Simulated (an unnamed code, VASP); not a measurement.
One calculation of Be2Se3, two programs

```
Be Se
1.0
     1.80780    1.04373    8.38005
    -1.80780    1.04373    8.38005
     0.00000   -2.08746    8.38005
Be Se
2 3
Direct
  0.40000 0.40000 0.40000
  0.60000 0.60000 0.60000
  0.00000 0.00000 0.00000
  0.20950 0.20950 0.20950
  0.79050 0.79050 0.79050
```

Alike in both runs: task single point; functional PBE; k mesh 6 × 6 × 6; occupations gaussian, width 0.1 eV; no spin polarisation.

|  | VASP | unnamed code |
| --- | --- | --- |
| version | VASP 6.6.1 | unnamed code |
| potentials or method | VASP PAW PBE potentials, release 64 (Be, Se) | scalar-relativistic, plane waves, PAW |
| plane-wave cutoff (eV) | 520 | 420 |
| valence electrons in the cell | 22 | 52 |

```tsv
	VASP	unnamed code	unnamed code less VASP
gap on the k mesh at the Fermi level (eV)	none	none	-
pressure (GPa)	-9.1	-9.2	-0.03
traceless stress, the component that is largest in VASP (GPa)	-3.09	-3.09	-0.001
rms of the force components (eV/Å)	0.571	0.572	+0.0015
```

Atom by atom the forces differ by 0.002 eV/Å (rms over components). A gap of «none» marks a metal or a gap that the smearing closes. With one functional, cell and mesh, what is left measures potentials, basis and numerics. VASP's potentials hold 22 valence electrons a cell and the unnamed code's 52, so a difference there can come from the potentials and not from the codes.

How long it took:

|  | VASP | unnamed code |
| --- | --- | --- |
| wall time | not given | 3 s |
| run on | 1 core | 1 thread |
| processor | Intel Xeon 8259CL | Intel Xeon 6975P-C (Granite Rapids) |
| launch command | `mpirun -np 1 vasp_std > vasp.out` | `dft run input.yaml --threads 1 --pin off --max-ram 2560MiB --backend cpu --events-out ev --progress --plain --runs-dir out` |

Each time is that of a single run on a host shared with other jobs, which can slow it. A time includes anything else that the run computed. The unnamed code was a development build.
